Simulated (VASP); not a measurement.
Runs of VASP 6.6.1 on Pd. The structure is that of space group Fd-3m (No. 227), or close to it. The cells are those of the table. This isn't the form of Pd at room conditions, which is fcc.

| task | cell | k mesh | cutoff (eV) | gap on the mesh (eV) | pressure (GPa) | moment (μB) |
| --- | --- | --- | --- | --- | --- | --- |
| relaxation of cell and atoms | relaxed from a = 3.830 Å, angles 60.0°, 2 atoms | 10 × 10 × 10 | 600 | none | 0.0 | (a) |
| single point | a = 4.107 Å, angles 60.0°, 2 atoms | 10 × 10 × 10 | 520 | none | (b) | 0.92 |
| single point | a = 3.936 Å, angles 60.0°, 2 atoms | 15 × 15 × 15 | 520 | none | 11.4 | 0.98 |
| single point | a = 3.995 Å, angles 60.0°, 2 atoms | 15 × 15 × 15 | 520 | none | 6.5 | 0.97 |

Alike in all rows: level PBE; potentials or basis VASP PAW PBE potentials, release 64 (Pd); spin collinear; smearing fermi-dirac 0.05 eV.

Problem. Fill in the values left out.

Solution. (a) 0.93; (b) -0.3.

Caveats: the cell stands under pressure (at least some runs).

A k mesh can miss the band edges, and the runs leave out spin-orbit coupling on Pd.

A gap of «none» marks levels without a gap at the run's occupations.

Wall time of the runs with 2 atoms in the input: PBE cell relaxation, 1.7 min; PBE single point (3 runs), 40 s to 2 min each. They ran on one MPI rank of Intel Xeon 8481C. Launch command: `mpirun -np 1 vasp_std > vasp.out`. The times give a sense of scale, and aren't a controlled comparison. The hosts were shared with other jobs, which can slow a run.
